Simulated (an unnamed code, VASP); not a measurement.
One calculation of Si4O7, two programs

File INCAR:

```
SYSTEM = Si4O7
  ALGO = Normal
  EDIFF = 1E-7
  ENCUT = 520
  GGA = PE
  ISIF = 2
  ISMEAR = 0
  LASPH = .TRUE.
  LCHARG = .FALSE.
  LREAL = .FALSE.
  LWAVE = .FALSE.
  NBANDS = 40
  NELM = 100
  PREC = Accurate
  SIGMA = 0.05
```

KPOINTS

```
k-points
0
G
  4 4 4
  0 0 0
```

Contents of POSCAR:

```
Si4O7
1.0
    5.0799801732      0.0000000000      0.0000000000
    0.0000000000      5.0799801732      0.0000000000
    0.0000000000      0.0000000000      7.0914769300
Si O
4 7
Direct
    0.2944292339      0.2944292339      0.0000000000
    0.2055707661      0.7944292339      0.2500000000
    0.7055707661      0.7055707661      0.5000000000
    0.7944292339      0.2055707661      0.7500000000
    0.4053663613      0.7409644515      0.4248320116
    0.7590355485      0.9053663613      0.6748320116
    0.5946336387      0.2590355485      0.9248320116
    0.7409644515      0.4053663613      0.5751679884
    0.8744584693      0.9023342074      0.3390136217
    0.2590355485      0.5946336387      0.0751679884
    0.0946336387      0.2409644515      0.8251679884
```

Input for the unnamed code:

```yaml
crystal:
  lattice:
    - [5.0799801732, 0.0, 0.0]
    - [0.0, 5.0799801732, 0.0]
    - [0.0, 0.0, 7.09147693]
  atoms:
    - { symbol: Si, position: [0.2944292339, 0.2944292339, 0.0] }
    - { symbol: Si, position: [0.2055707661, 0.7944292339, 0.25] }
    - { symbol: Si, position: [0.7055707661, 0.7055707661, 0.5] }
    - { symbol: Si, position: [0.7944292339, 0.2055707661, 0.75] }
    - { symbol: O, position: [0.4053663613, 0.7409644515, 0.4248320116] }
    - { symbol: O, position: [0.7590355485, 0.9053663613, 0.6748320116] }
    - { symbol: O, position: [0.5946336387, 0.2590355485, 0.9248320116] }
    - { symbol: O, position: [0.7409644515, 0.4053663613, 0.5751679884] }
    - { symbol: O, position: [0.8744584693, 0.9023342074, 0.3390136217] }
    - { symbol: O, position: [0.2590355485, 0.5946336387, 0.0751679884] }
    - { symbol: O, position: [0.0946336387, 0.2409644515, 0.8251679884] }
basis:
  ecutwfc: 420
kpoints:
  mp_grid: { grid: [4, 4, 4] }
hamiltonian:
  xc: pbe
  pseudopotentials: { kind: paw, paw: { folder: soft_1 } }
scf:
  occupations: { method: gaussian, width: 0.05 }
output:
  forces: true
  stress: true
  eigenvalues: true
```

Change from the starting cell: O vacancy; atom 9 moved 0.125 of the way to it and +0.675 Å across, host rigid.

Alike in both runs: task single point; functional PBE; k mesh 4 × 4 × 4; occupations gaussian, width 0.05 eV; no spin polarisation.

|  | VASP | unnamed code |
| --- | --- | --- |
| version | VASP 6.6.1 | unnamed code |
| potentials or method | VASP PAW PBE potentials, release 64 (Si, O) | scalar-relativistic, plane waves, PAW |
| plane-wave cutoff (eV) | 520 | 420 |
| valence electrons in the cell | 58 | 58 |

VASP gave:

```
gap on the k mesh at the Fermi level (eV)                     : 2.27
least direct gap on the mesh (eV)                             : 2.29
pressure (GPa)                                                : -3.0
traceless stress, the component that is largest in VASP (GPa) : 4.37
rms of the force components (eV/Å)                            : 1.478
```

Question: Estimate the unnamed code's values.

Answer: gap on the k mesh at the Fermi level (eV): 2.28; least direct gap on the mesh (eV): 2.29; pressure (GPa): -3.1; traceless stress, the component that is largest in VASP (GPa): 4.31; rms of the force components (eV/Å): 1.475.

Atom by atom the forces differ by 0.017 eV/Å (rms over components).

Run times:

|  | unnamed code | VASP |
| --- | --- | --- |
| wall time | 4.6 s | not given |
| run on | 4 threads | 1 core |
| processor | Intel Xeon Platinum 8488C (Sapphire Rapids) | Intel Xeon Platinum 8275CL (Skylake/Cascade Lake) |
| launch command | `dft run input.yaml --threads 4 --pin off --max-ram 8192MiB --backend cpu --events-out ev --progress --plain --runs-dir out` | `mpirun -np 1 vasp_std > vasp.out` |

Each time is that of a single run on a shared host, so it is rough. A time includes anything else that the run computed. The unnamed code was a development build.
